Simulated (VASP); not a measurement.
# Mg2Si (Fm-3m) in VASP: notebook

Mg2Si is run at these levels: r2SCAN; tasks: elastic constants.

Program: VASP 6.6.1. These are calculated values, not measurements. Logs are shortened: lines on timing, memory, paths and dates and some standing lists are left out, and cuts for length are marked.

## Step 1: The cell of the first run

Symmetry: Fm-3m, No. 225, cubic system. Conventional cell: a = 6.303 Å, b = 6.303 Å, c = 6.303 Å, α = 90.00°, β = 90.00°, γ = 90.00°. Mg (site symmetry -43m) has 4 Si at 2.73 Å and 6 Mg at 3.15 Å within 3.6 Å. Si (site symmetry m-3m) has 8 Mg at 2.73 Å within 3.6 Å.

## Step 2: Elastic constants, r2SCAN

Contents of INCAR:

```
SYSTEM = Mg2Si
PREC     = Accurate       ! precision mode
ENCUT    = 660            ! plane-wave cutoff, eV
EDIFF    = 1E-8           ! SCF threshold, eV
ISMEAR   = 0              ! smearing method
SIGMA    = 0.01           ! smearing width, eV
LREAL    = .False.        ! projectors in reciprocal space
LASPH    = .True.         ! aspherical terms in the spheres
NELM     = 120            ! most SCF steps
ALGO     = Normal         ! electronic algorithm
ISIF     = 3              ! what is computed and relaxed
LWAVE    = .False.        ! write WAVECAR
LCHARG   = .False.        ! write CHGCAR
METAGGA  = R2SCAN         ! meta-GGA
LMIXTAU  = .True.       
NBANDS   = 11             ! bands
IBRION   = 6              ! ionic algorithm
NFREE    = 2            
POTIM    = 0.015          ! step
NSW      = 1              ! ionic steps
GGA_COMPAT= .False.
```

Contents of KPOINTS:

```
regular mesh
0
Gamma
  6 6 6
  0 0 0
```

Contents of POSCAR:

```
Mg2Si
1.0
    0.0000000000      3.1515739374      3.1515739374
    3.1515739374      0.0000000000      3.1515739374
    3.1515739374      3.1515739374      0.0000000000
Mg Si
2 1
Direct
    0.2500000000      0.2500000000      0.2500000000
    0.7500000000      0.7500000000      0.7500000000
    0.0000000000      0.0000000000      0.0000000000
```

Potentials or basis: VASP PAW PBE potentials, release 64 (Mg, Si).

Launch:

```sh
$ cat potpaw_PBE.64/Mg/POTCAR potpaw_PBE.64/Si/POTCAR > POTCAR
$ mpirun -np 1 vasp_std > vasp.out
```

OUTCAR:

```text
SYSTEM = Mg2Si
   PREC = Accurate
   ENCUT = 660
   EDIFF = 1E-8
   ISMEAR = 0
   LREAL = .False.
   LASPH = .True.
   NELM = 120
   ISIF = 3
   METAGGA = R2SCAN
   IBRION = 6
   NFREE = 2
   POTIM = 0.015
   NSW = 1

 ion  position               nearest neighbor table
   1  0.250  0.250  0.250-   3 2.73   3 2.73   3 2.73   3 2.73   2 3.15   2 3.15   2 3.15   2 3.15
                             2 3.15   2 3.15
   2  0.750  0.750  0.750-   3 2.73   3 2.73   3 2.73   3 2.73   1 3.15   1 3.15   1 3.15   1 3.15
                             1 3.15   1 3.15
   3  0.000  0.000  0.000-   2 2.73   2 2.73   2 2.73   1 2.73   1 2.73   1 2.73   2 2.73   1 2.73

  LATTYP: Found a face centered cubic cell.
 ALAT       =     6.3031478748

  Lattice vectors:

 A1 = (   0.0000000000,   3.1515739374,   3.1515739374)
 A2 = (   3.1515739374,   0.0000000000,   3.1515739374)
 A3 = (   3.1515739374,   3.1515739374,   0.0000000000)

Analysis of symmetry for initial positions (statically):
=====================================================================
 Subroutine PRICEL returns:
 Original cell was already a primitive cell.

 Routine SETGRP: Setting up the symmetry group for a
 face centered cubic supercell.

 Subroutine GETGRP returns: Found 48 space group operations
 (whereof 48 operations were pure point group operations)
 out of a pool of 48 trial point group operations.

The static configuration has the point symmetry O_h .

Analysis of symmetry for dynamics (positions and initial velocities):
=====================================================================
 Subroutine PRICEL returns:
 Original cell was already a primitive cell.

 Routine SETGRP: Setting up the symmetry group for a
 face centered cubic supercell.

 Subroutine GETGRP returns: Found 48 space group operations
 (whereof 48 operations were pure point group operations)
 out of a pool of 48 trial point group operations.

The dynamic configuration has the point symmetry O_h .

 Subroutine INISYM returns: Found 48 space group operations
 (whereof 48 operations are pure point group operations),
 and found     1 'primitive' translations

----------------------------------------------------------------------------------------

                                     Primitive cell

  volume of cell :      62.6055

  direct lattice vectors                    reciprocal lattice vectors
     0.000000000  3.151573937  3.151573937    -0.158650887  0.158650887  0.158650887
     3.151573937  0.000000000  3.151573937     0.158650887 -0.158650887  0.158650887
     3.151573937  3.151573937  0.000000000     0.158650887  0.158650887 -0.158650887

  length of vectors
     4.456998605  4.456998605  4.456998605     0.274791397  0.274791397  0.274791397

  position of ions in fractional coordinates (direct lattice)
     0.250000000  0.250000000  0.250000000
     0.750000000  0.750000000  0.750000000
     0.000000000  0.000000000  0.000000000

  ion indices of the primitive-cell ions
   primitive index   ion index
                 1           1
                 2           2
                 3           3

----------------------------------------------------------------------------------------

 KPOINTS: regular mesh

Automatic generation of k-mesh.
 Grid dimensions read from file:
 generate k-points for:    6    6    6

[... 111 lines left out ...]
  -------------------------------------------------------------------------------------
  Total        0.2742843      0.2742843      0.2742843     -0.0000000      0.0000000     -0.0000000
  in kB        7.0193836      7.0193836      7.0193836     -0.0000000      0.0000000     -0.0000000
  external PRESSURE =       7.0193836 kB  Pullay stress =       0.0000000 kB
[... 92 lines left out ...]
  FREE ENERGIE OF THE ION-ELECTRON SYSTEM (eV)
  ---------------------------------------------------
  free  energy   TOTEN  =       -17.6581267865 eV

  energy  without entropy=      -17.6581267865  energy(sigma->0) =      -17.65812679

[... ionic steps 4 to 14 ...]

--------------------------------------- Ionic step       15  -------------------------------------------

 number of electron       8.0000000 magnetization

------------------------ aborting loop because EDIFF is reached ----------------------------------------
[... 69 lines left out ...]
--------------------------------------- Ionic step       17  -------------------------------------------

 number of electron       8.0000000 magnetization

 Free energy of the ion-electron system (eV)
  ---------------------------------------------------
  ext. energy  EPLUGINS =         0.00000000
  ---------------------------------------------------
  free energy    TOTEN  =       -17.66753990 eV

  energy without entropy =      -17.66753990  energy(sigma->0) =      -17.66753990

 E-fermi :   3.7499     XC(G=0):  -9.2640

 val. band max:        3.6677033252   @ k =   0.0000   0.0000   0.0000
 cond. band min:       4.0925954796   @ k =   0.5000   0.5000   0.0000
 fundamental gap:      0.4248921543
 Fermi energy:         3.7498837452

 k-point     1 :       0.0000    0.0000    0.0000
  band No.  band energies     occupation
      1      -5.9496      2.00000
      2       3.6672      2.00000
      3       3.6672      2.00000
      4       3.6677      2.00000
      5       6.2698      0.00000
      6       6.5312      0.00000
      7       6.5315      0.00000
      8       6.5315      0.00000
      9       9.6475      0.00000
     10       9.6479      0.00000
     11      11.4202      0.00000
[... 309 lines left out ...]
 k-point    24 :       0.0000   -0.3333    0.3333
  band No.  band energies     occupation
      1      -3.9718      2.00000
      2      -0.2423      2.00000
      3      -0.1513      2.00000
      4       2.1942      2.00000
      5       4.9955      0.00000
      6       8.2939      0.00000
      7       9.2923      0.00000
      8       9.5357      0.00000
      9       9.6688      0.00000
     10      10.2561      0.00000
     11      14.7792      0.00000

 [... further k-points ...]

------------------------ aborting loop because EDIFF is reached ----------------------------------------

  FORCE on cell =-STRESS in cart. coord.  units (eV):
  Direction    XX          YY          ZZ          XY          YZ          ZX
  --------------------------------------------------------------------------------------
  -------------------------------------------------------------------------------------
  Total        0.2752762      0.2765360      0.2765360      0.0000000      0.0000000      0.0000000
  in kB        7.0447688      7.0770086      7.0770086      0.0000000      0.0000000      0.0000000
  external PRESSURE =       7.0662620 kB  Pullay stress =       0.0000000 kB
[... 18 lines left out ...]
  FREE ENERGIE OF THE ION-ELECTRON SYSTEM (eV)
  ---------------------------------------------------
  free  energy   TOTEN  =       -17.6675399032 eV

  energy  without entropy=      -17.6675399032  energy(sigma->0) =      -17.66753990

 INTERNAL STRAIN TENSORS FROM STRAINED CELLS
 ============================================

 INTERNAL STRAIN TENSOR FOR ION    1 for displacements in x,y,z  (eV/Angst):
          X           Y           Z          XY          YZ          ZX
  --------------------------------------------------------------------------------
  x    -0.00000     0.00000     0.00000     0.00000    -1.67491     0.00000
  y     0.00000     0.00000     0.00000    -0.00000    -0.00000    -1.67485
  z    -0.00000    -0.00000     0.00000    -1.67540    -0.00000     0.00000

 INTERNAL STRAIN TENSORS FROM DISPLACED ATOMS
 ============================================

 INTERNAL STRAIN TENSOR FOR ION    1 for displacements in x,y,z  (eV/Angst):
          X           Y           Z          XY          YZ          ZX
  --------------------------------------------------------------------------------
  x    -0.00000     0.00000     0.00000     0.00000    -1.67512     0.00000
  y     0.00000     0.00000     0.00000     0.00000     0.00000    -1.67512
  z     0.00000     0.00000     0.00000    -1.67512     0.00000     0.00000

 INTERNAL STRAIN TENSOR FOR ION    3 for displacements in x,y,z  (eV/Angst):
          X           Y           Z          XY          YZ          ZX
  --------------------------------------------------------------------------------
  x     0.00000     0.00000     0.00000     0.00000     0.00000     0.00000
  y     0.00000     0.00000     0.00000     0.00000     0.00000     0.00000
  z     0.00000     0.00000     0.00000     0.00000     0.00000     0.00000

 Eigenvectors and eigenvalues of the dynamical matrix
 ----------------------------------------------------

   1 f  =    8.753827 THz    55.001915 2PiTHz  291.996228 cm-1    36.202902 meV
             X         Y         Z           dx          dy          dz
      1.575787  1.575787  1.575787    -0.288710    0.315846   -0.000000
      4.727361  4.727361  4.727361    -0.288710    0.315846    0.000000
      0.000000  0.000000  0.000000     0.537120   -0.587604    0.000000
[... 43 lines left out ...]
   9 f/i=    0.000307 THz     0.001926 2PiTHz    0.010227 cm-1     0.001268 meV
             X         Y         Z           dx          dy          dz
      1.575787  1.575787  1.575787    -0.552280   -0.108973   -0.000000
      4.727361  4.727361  4.727361    -0.552280   -0.108973    0.000000
      0.000000  0.000000  0.000000    -0.593718   -0.117149    0.000000

--------------------------------------------------------------------------------------------------------

 ELASTIC MODULI CONTR FROM IONIC RELAXATION (kBar)
 Direction    XX          YY          ZZ          XY          YZ          ZX
 --------------------------------------------------------------------------------
 XX          -0.0000      0.0000      0.0000      0.0000     -0.0000      0.0000
 YY           0.0000     -0.0000     -0.0000      0.0000      0.0000      0.0000
 ZZ           0.0000     -0.0000     -0.0000      0.0000      0.0000      0.0000
 XY           0.0000      0.0000      0.0000    -22.1336      0.0000     -0.0000
 YZ          -0.0000      0.0000      0.0000      0.0000    -22.1336     -0.0000
 ZX           0.0000      0.0000      0.0000     -0.0000     -0.0000    -22.1336
 --------------------------------------------------------------------------------

 TOTAL ELASTIC MODULI (kBar)
 Direction    XX          YY          ZZ          XY          YZ          ZX
 --------------------------------------------------------------------------------
 XX        1325.0956    256.9372    256.9372      0.0000     -0.0000      0.0000
 YY         256.9372   1325.0956    256.9372      0.0000      0.0000      0.0000
 ZZ         256.9372    256.9372   1325.0956     -0.0000     -0.0000     -0.0000
 XY           0.0000      0.0000     -0.0000    522.9413      0.0000     -0.0000
 YZ          -0.0000      0.0000     -0.0000      0.0000    522.9413     -0.0000
 ZX           0.0000      0.0000     -0.0000     -0.0000     -0.0000    522.9413
 --------------------------------------------------------------------------------
```

It took 46 min on 1 thread of Intel Xeon 6975P-C (Granite Rapids), shared host; peak memory 0.35 GiB.

Results:

| Quantity | Value |
| --- | --- |
| Elastic constants C11, C12, C44 | 133, 26, 52 GPa |
| Voigt bulk modulus | 62 GPa |
| Highest phonon frequency at Γ | 292 cm⁻¹ |

Phonon frequencies in cm⁻¹ (negative: imaginary):
```csv
q point,frequencies
"(0.000, 0.000, 0.000)",0 0 0 269 269 269 292 292 292
```

Elastic tensor in Voigt notation (GPa, in the Cartesian axes of the cell as first typed):
```
133  26  26   0   0   0
 26 133  26   0   0   0
 26  26 133   0   0   0
  0   0   0  52   0   0
  0   0   0   0  52   0
  0   0   0   0   0  52
```

Clamped-ion elastic tensor (GPa):
```
133  26  26   0   0   0
 26 133  26   0   0   0
 26  26 133   0   0   0
  0   0   0  55   0   0
  0   0   0   0  55   0
  0   0   0   0   0  55
```

Pressure term: the cell is under a pressure of 0.70 GPa, the mean of the first three numbers on OUTCAR's first "in kB" line. By the convention of its IBRION = 6 tables, VASP leaves the pressure out of the nine constants of the upper-left block (C11, C12, …, C33). The slopes of stress against strain, which give the moduli and decide stability, include it. So 0.70 GPa was added to those nine, and the others, such as C44, are unchanged. The table in the OUTCAR excerpt is as VASP printed it.

Caveat: the PAW data sets were made with another functional, which shifts forces and pressure a little.

## Step 3: Elastic constants, r2SCAN

This run uses another cell than the first one, of 19.22 Å³/atom.

Contents of INCAR:

```
SYSTEM = Mg2Si
ALGO = Normal
EDIFF = 1E-8
ENCUT = 660
GGA_COMPAT = .FALSE.
IBRION = 6
ISIF = 3
ISMEAR = 0
LASPH = .TRUE.
LCHARG = .FALSE.
LMIXTAU = .TRUE.
LREAL = .FALSE.
LWAVE = .FALSE.
METAGGA = R2SCAN
NELM = 120
NFREE = 2
NSW = 1
POTIM = 0.015
PREC = Accurate
SIGMA = 0.01
```

Contents of KPOINTS:

```
k-points
0
G
  6 6 6
  0 0 0
```

Contents of POSCAR:

```
Mg2Si
1.0
    0.0000000000      3.0664177474      3.0664177474
    3.0664177474      0.0000000000      3.0664177474
    3.0664177474      3.0664177474      0.0000000000
Mg Si
2 1
Direct
    0.2500000000      0.2500000000      0.2500000000
    0.7500000000      0.7500000000      0.7500000000
    0.0000000000      0.0000000000      0.0000000000
```

Potentials or basis: VASP PAW PBE potentials, release 64 (Mg, Si).

Launch:

```sh
$ cat potpaw_PBE.64/Mg/POTCAR potpaw_PBE.64/Si/POTCAR > POTCAR
$ mpirun -np 1 vasp_std > vasp.out
```

OUTCAR:

```text
SYSTEM = Mg2Si
   EDIFF = 1E-8
   ENCUT = 660
   IBRION = 6
   ISIF = 3
   ISMEAR = 0
   LASPH = .TRUE.
   LREAL = .FALSE.
   METAGGA = R2SCAN
   NELM = 120
   NFREE = 2
   NSW = 1
   POTIM = 0.015
   PREC = Accurate

 ion  position               nearest neighbor table
   1  0.250  0.250  0.250-   3 2.66   3 2.66   3 2.66   3 2.66   2 3.07   2 3.07   2 3.07   2 3.07
                             2 3.07   2 3.07
   2  0.750  0.750  0.750-   3 2.66   3 2.66   3 2.66   3 2.66   1 3.07   1 3.07   1 3.07   1 3.07
                             1 3.07   1 3.07
[... 1035 lines left out ...]
      1.533209  1.533209  1.533209     0.472924    0.305833   -0.000000
      4.599627  4.599627  4.599627     0.472924    0.305833   -0.000000
      0.000000  0.000000  0.000000     0.507744    0.328351    0.000000

--------------------------------------------------------------------------------------------------------

 ELASTIC MODULI CONTR FROM IONIC RELAXATION (kBar)
 Direction    XX          YY          ZZ          XY          YZ          ZX
 --------------------------------------------------------------------------------
 XX          -0.0000      0.0000      0.0000      0.0000     -0.0000      0.0000
 YY           0.0000     -0.0000      0.0000      0.0000      0.0000     -0.0000
 ZZ           0.0000      0.0000     -0.0000     -0.0000      0.0000      0.0000
 XY           0.0000      0.0000     -0.0000    -70.7546      0.0000     -0.0000
 YZ          -0.0000      0.0000      0.0000      0.0000    -70.7546      0.0000
 ZX           0.0000     -0.0000      0.0000     -0.0000      0.0000    -70.7546
 --------------------------------------------------------------------------------

 TOTAL ELASTIC MODULI (kBar)
 Direction    XX          YY          ZZ          XY          YZ          ZX
 --------------------------------------------------------------------------------
 XX        1564.1373    384.9826    384.9826     -0.0000     -0.0000      0.0000
 YY         384.9826   1564.1373    384.9826      0.0000      0.0000     -0.0000
 ZZ         384.9826    384.9826   1564.1373     -0.0000     -0.0000      0.0000
 XY          -0.0000      0.0000     -0.0000    628.2977      0.0000     -0.0000
 YZ          -0.0000      0.0000     -0.0000      0.0000    628.2977      0.0000
 ZX           0.0000     -0.0000      0.0000     -0.0000      0.0000    628.2977
 --------------------------------------------------------------------------------
```

OSZICAR:

```text
N       E                     dE             d eps       ncg     rms          rms(c)
DAV:   1    -0.382160076101E+00   -0.38216E+00   -0.35721E+03   256   0.954E+02
DAV:   2    -0.183311304324E+02   -0.17949E+02   -0.16931E+02   408   0.783E+01
DAV:   3    -0.185719588822E+02   -0.24083E+00   -0.24083E+00   288   0.106E+01
[... 262 lines left out ...]
DAV:   8    -0.175596082568E+02   -0.23096E-06   -0.43770E-07   648   0.615E-03    0.227E-03
DAV:   9    -0.175596081681E+02    0.88679E-07   -0.51939E-07   624   0.822E-03    0.802E-04
DAV:  10    -0.175596080854E+02    0.82700E-07   -0.14448E-07   568   0.352E-03    0.891E-04
DAV:  11    -0.175596080754E+02    0.10027E-07   -0.83155E-09   320   0.936E-04    0.648E-04
DAV:  12    -0.175596080812E+02   -0.58712E-08   -0.48466E-09   264   0.655E-04
  17 F= -.17559608E+02 E0= -.17559608E+02  d E =-.463563E-36
```

It took 71 min on 1 thread of AMD EPYC, shared host; peak memory 0.26 GiB.

Results:

| Item | Value |
| --- | --- |
| Elastic constants C11, C12, C44 | 163, 45, 63 GPa |
| Voigt bulk modulus | 84 GPa |
| Highest phonon frequency at Γ | 336 cm⁻¹ |

Phonon frequencies in cm⁻¹ (negative: imaginary):
```csv
q point,frequencies
"(0.000, 0.000, 0.000)",0 0 0 299 299 299 336 336 336
```

Elastic tensor in Voigt notation (GPa, in the Cartesian axes of the cell as first typed):
```
163  45  45   0   0   0
 45 163  45   0   0   0
 45  45 163   0   0   0
  0   0   0  63   0   0
  0   0   0   0  63   0
  0   0   0   0   0  63
```

Clamped-ion elastic tensor (GPa):
```
163  45  45   0   0   0
 45 163  45   0   0   0
 45  45 163   0   0   0
  0   0   0  70   0   0
  0   0   0   0  70   0
  0   0   0   0   0  70
```

Pressure term: here the cell is under a pressure of 6.7 GPa, so 6.7 GPa was added to the nine constants of the upper-left block (C11, C12, …, C33). That makes C11 163 GPa in place of 156, and the Voigt bulk modulus 84 GPa in place of 78. The table in the OUTCAR excerpt is as VASP printed it.

Caveat: the cell is under stress, which shifts elastic constants; the PAW data sets were made with another functional, which shifts forces and pressure a little.

(Part 1 of 2 ends here.)
